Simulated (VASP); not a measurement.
# Mg2C3 (P-1) in VASP: single point with r2SCAN

Aim: the single point of Mg2C3 with r2SCAN.

Program: VASP 6.6.1. These are calculated values, not measurements. Logs are shortened: lines on timing, memory, paths and dates and some standing lists are left out, and cuts for length are marked.

## 1. The cell of the first run

The typed cell holds 5 atoms: a = 3.343 Å, b = 3.344 Å, c = 5.014 Å, α = 103.13°, β = 97.21°, γ = 88.89°.

## 2. Single point, r2SCAN (strain -0.0750 x Voigt [0, 0, 0, 1, 0, 0])

POSCAR

```
Mg2C3
1.0
    2.3870223790     -2.3391739664      0.0813837711
    2.3870223790      2.3396497794     -0.0940721193
   -1.2253611782     -0.1821905958      4.8584158892
Mg C
2 3
Direct
    0.8082382625      0.8082382625      0.1984312469
    0.1917617375      0.1917617375      0.8015687531
    0.3041690745      0.3041690745      0.2614645499
    0.6958309255      0.6958309255      0.7385354501
    0.5000000000      0.5000000000      0.5000000000
```

INCAR.step1

```
SYSTEM = Mg2C3
  PREC = Accurate
  ENCUT = 750
  ISMEAR = 0
  SIGMA = 0.05
  LREAL = .False.
  LASPH = .True.
  NELM = 120
  NBANDS = 24
  GGA = PE
  ALGO = Normal
  EDIFF = 1E-5
  LWAVE = .True.
  LCHARG = .False.
  GGA_COMPAT = .False.
```

INCAR.step2

```
SYSTEM = Mg2C3
  PREC = Accurate
  ENCUT = 750
  EDIFF = 1E-6
  ISMEAR = 0
  SIGMA = 0.05
  LREAL = .False.
  LASPH = .True.
  NELM = 120
  ALGO = Normal
  ISIF = 2
  LWAVE = .False.
  LCHARG = .False.
  METAGGA = R2SCAN
  LMIXTAU = .True.
  NBANDS = 24
  ISTART = 1
  GGA_COMPAT = .False.
```

KPOINTS

```
Automatic mesh
0
Gamma
  8 8 6
  0 0 0
```

Potentials or basis: VASP PAW PBE potentials, release 64 (Mg_sv, C).

On the command line:

```sh
> cat potpaw_PBE.64/Mg_sv/POTCAR potpaw_PBE.64/C/POTCAR > POTCAR
> cp INCAR.step1 INCAR
> mpirun -np 1 vasp_std > vasp.out
> cp INCAR.step2 INCAR
> mpirun -np 1 vasp_std > vasp.out
```

OUTCAR:

```text
SYSTEM = Mg2C3
   PREC = Accurate
   ENCUT = 750
   EDIFF = 1E-6
   ISMEAR = 0
   LREAL = .False.
   LASPH = .True.
   NELM = 120
   ISIF = 2
   METAGGA = R2SCAN
   ISTART = 1

 ion  position               nearest neighbor table
   1  0.808  0.808  0.198-
   2  0.192  0.192  0.802-
   3  0.304  0.304  0.261-   5 1.32
   4  0.696  0.696  0.739-   5 1.32
   5  0.500  0.500  0.500-   3 1.32   4 1.32

  LATTYP: Found a triclinic cell.
 ALAT       =     7.7300643656
 B/A-ratio  =     0.6175966224
 C/A-ratio  =     1.2708311550
 COS(alpha) =     0.0090677437
 COS(beta)  =     0.6175480107
 COS(gamma) =     0.7777877264

  Lattice vectors:

 A1 = (   5.9994059362,   0.1826664088,  -4.8711042374)
 A2 = (   4.7740447580,   0.0004758130,  -0.0126883482)
 A3 = (   0.0636999774,  -1.9752685878,  -9.6227596591)

Analysis of symmetry for initial positions (statically):
=====================================================================
 Subroutine PRICEL returns:
 Original cell was already a primitive cell.

 Routine SETGRP: Setting up the symmetry group for a
 triclinic supercell.

 Subroutine GETGRP returns: Found  2 space group operations
 (whereof  2 operations were pure point group operations)
 out of a pool of  2 trial point group operations.

The static configuration has the point symmetry S_2 .

Analysis of symmetry for dynamics (positions and initial velocities):
=====================================================================
 Subroutine PRICEL returns:
 Original cell was already a primitive cell.

 Routine SETGRP: Setting up the symmetry group for a
 triclinic supercell.

 Subroutine GETGRP returns: Found  2 space group operations
 (whereof  2 operations were pure point group operations)
 out of a pool of  2 trial point group operations.

The dynamic configuration has the point symmetry S_2 .

 Subroutine INISYM returns: Found  2 space group operations
 (whereof  2 operations are pure point group operations),
 and found     1 'primitive' translations

[... 93 lines left out ...]
   ICHARG =      0    charge: 1-file 2-atom 10-const
   ISPIN  =      1    spin polarized calculation?
   LNONCOLLINEAR =      F non collinear calculations
   LSORBIT =      F    spin-orbit coupling
   LASPH  =      T    aspherical Exc in radial PAW
   ENCUT  =  750.0 eV  55.12 Ry    7.42 a.u.   7.47  7.47 11.20*2*pi/ulx,y,z
   NELM   =    120;   NELMIN=  2; NELMDL=  0     # of ELM steps
   EDIFF  = 0.1E-05   stopping-criterion for ELM
   LREAL  =      F    real-space projection
   EDIFFG = 0.1E-04   stopping-criterion for IOM
   NSW    =      0    number of steps for IOM
   IBRION =     -1    ionic relax: 0-MD 1-quasi-New 2-CG
   NFREE  =      0    steps in history (QN), initial steepest desc. (CG)
   ISIF   =      2    stress and relaxation
   ISYM   =      2    0-nonsym 1-usesym 2-fastsym
   POTIM  = 0.5000    time-step for ionic-motion
   TEBEG  =    0.0;   TEEND  =   0.0 temperature during run
   PSTRESS=    0.0 pullay stress
   NELECT =      32.0000    total number of electrons
   NUPDOWN=      -1.0000    fix difference up-down
   EMIN   =  10.00;   EMAX   =-10.00  energy-range for DOS
   EFERMI =   0.00;   METHOD = LEGACY
   ISMEAR =     0;   SIGMA  =   0.05  broadening in eV -4-tet -1-fermi 0-gaus
   EFERMI_NEDOS =   21; number of points for ismear=-14 and -15
   IALGO  =     38    algorithm
   IMIX   =      4    mixing-type and parameters
     AMIX     =   0.40;   BMIX     =  1.00
     AMIX_MAG =   1.60;   BMIX_MAG =  1.00
  volume/ion in A,a.u.               =      10.83        73.08
  Fermi-wavevector in a.u.,A,eV,Ry     =   1.373819  2.596142 25.679362  1.887380
  Thomas-Fermi vector in A             =   2.499302
   LORBIT       =      0    0 simple, 1 ext, 2 COOP (PROOUT), +10 PAW based schemes
   METAGGA = R2SCAN    functional components
   LHFCALC =     F    Hartree Fock is set to
   AEXX    =    0.0000 exact exchange contribution
   IVDW    =     0    specifies the selected vdW correction
   LEPSILON=     F    determine dielectric tensor
   LRPA    =     F    only Hartree local field effects (RPA)
 non-spin polarized calculation
 Gauss-broadening in eV      SIGMA  =   0.05
  energy-cutoff  :      750.00
  volume of cell :       54.15
 maximum number of plane-waves:      2554
 NGX is ok and might be reduce to    30

 number of electron      31.9999975 magnetization

 Free energy of the ion-electron system (eV)
  ---------------------------------------------------
  ext. energy  EPLUGINS =         0.00000000
  ---------------------------------------------------
  free energy    TOTEN  =       -37.61560276 eV

  energy without entropy =      -37.61560276  energy(sigma->0) =      -37.61560276

 E-fermi :   5.0077     XC(G=0): -11.2733

 val. band max:        4.5422920192   @ k =  -0.0000   0.0000   0.5000
 cond. band min:       6.2629757016   @ k =   0.5000   0.5000  -0.0000
 fundamental gap:      1.7206836824
 Fermi energy:         5.0077016755

 k-point     1 :       0.0000    0.0000    0.0000
  band No.  band energies     occupation
      1     -73.7950      2.00000
      2     -73.7905      2.00000
      3     -38.9595      2.00000
      4     -38.9294      2.00000
      5     -38.9084      2.00000
      6     -38.8952      2.00000
[... 637 lines left out ...]
     23      15.6024      0.00000
     24      15.7603      0.00000

 [... further k-points ...]

------------------------ aborting loop because EDIFF is reached ----------------------------------------

  FORCE on cell =-STRESS in cart. coord.  units (eV):
  Direction    XX          YY          ZZ          XY          YZ          ZX
  --------------------------------------------------------------------------------------
  -------------------------------------------------------------------------------------
  Total       -0.1556921      0.0414572      0.0112482     -0.2041903      2.0170446     -0.0232333
  in kB       -4.6067197      1.2266629      0.3328197     -6.0417138     59.6816186     -0.6874420
  external PRESSURE =      -1.0157457 kB  Pullay stress =       0.0000000 kB

 VOLUME and BASIS-vectors are now :
 -----------------------------------------------------------------------------
  energy-cutoff  :      750.00
  volume of cell :       54.15
      direct lattice vectors                 reciprocal lattice vectors
     2.387022379 -2.339173966  0.081383771     0.209606493 -0.212044655  0.044914046
     2.387022379  2.339649779 -0.094072119     0.209606493  0.216015167  0.060966290
    -1.225361178 -0.182190596  4.858415889     0.000547413  0.007734619  0.206256520

 POSITION                                       TOTAL-FORCE (eV/Angst)
 -----------------------------------------------------------------------------------
      3.61542     -0.03577      0.95381         0.005908      0.199706      0.019623
     -0.06673     -0.14595      3.89192        -0.005908     -0.199706     -0.019623
      1.13173     -0.04749      1.26644         0.016563      0.095388     -0.034271
      2.41696     -0.13422      3.57928        -0.016563     -0.095388      0.034271
      1.77434     -0.09086      2.42286        -0.000000      0.000000      0.000000
 -----------------------------------------------------------------------------------
    total drift:                                0.000000     -0.000000     -0.000000

  FREE ENERGIE OF THE ION-ELECTRON SYSTEM (eV)
  ---------------------------------------------------
  free  energy   TOTEN  =       -37.6156027562 eV

  energy  without entropy=      -37.6156027562  energy(sigma->0) =      -37.61560276
```

Run time: 13 min. Hardware: 1 thread of AMD EPYC 9R45 (Zen 5), shared host; peak memory 0.43 GiB.

What came out:

- Free energy: -37.6156 eV
- Pressure: -0.1 GPa
- Largest force: 0.201 eV/Å
- Band gap on the k mesh: 1.72 eV (least direct gap 2.39 eV)

Forces on the atoms (eV/Å):
```
Mg   0.006  0.200  0.020
Mg  -0.006 -0.200 -0.020
C    0.017  0.095 -0.034
C   -0.017 -0.095  0.034
C    0.000  0.000  0.000
```

Caveat: the cell differs from its parent crystal (strain -0.0750 x Voigt [0, 0, 0, 1, 0, 0]); the PAW data sets were made with another functional, which shifts forces and pressure a little.
